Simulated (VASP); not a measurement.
Here is a VASP 6.6.1 calculation.

File INCAR:

```
SYSTEM = CrO2
PREC = Accurate
ENCUT = 600
EDIFF = 1E-6
ISMEAR = 0
SIGMA = 0.1
LREAL = .False.
LASPH = .True.
NELM = 80
ALGO = Normal
ISIF = 3
LWAVE = .False.
LCHARG = .False.
GGA = PS
IBRION = 2
NSW = 80
EDIFFG = -0.05
```

File KPOINTS:

```
regular mesh
0
Gamma
  12 12 2
  0 0 0
```

POSCAR

```
CrO2
1.0
    2.5966348335      0.0000000000      0.0000000000
   -1.2983174168      2.2487517301      0.0000000000
    0.0000000000      0.0000000000     10.4026872750
Cr O
2 4
Direct
    0.6666666667      0.3333333333      0.2500000000
    0.3333333333      0.6666666667      0.7500000000
    0.6666666667      0.3333333333      0.6261196804
    0.3333333333      0.6666666667      0.3738803196
    0.6666666667      0.3333333333      0.8738803196
    0.3333333333      0.6666666667      0.1261196804
```

Potentials or basis: VASP PAW PBE potentials, release 64 (Cr_pv, O).

Run with:

```sh
$ cat potpaw_PBE.64/Cr_pv/POTCAR potpaw_PBE.64/O/POTCAR > POTCAR
$ mpirun -np 1 vasp_std > vasp.out
```

(1) Estimate the relaxed cell.

(2) Estimate the relaxed volume.

## Answers

(1) a = 2.591 Å, b = 2.591 Å, c = 9.998 Å, α = 90.00°, β = 90.00°, γ = 120.00°.

(2) 9.69 Å³/atom.

Caveat: the PAW data sets were made with another functional, which shifts forces and pressure a little; the run has no spin polarisation.

The PBEsol cell relaxation behind this (6 atoms in its input) took 4.3 min of wall time on one MPI rank of Intel Xeon 6975P-C (Granite Rapids). The host was shared, so the time is rough.
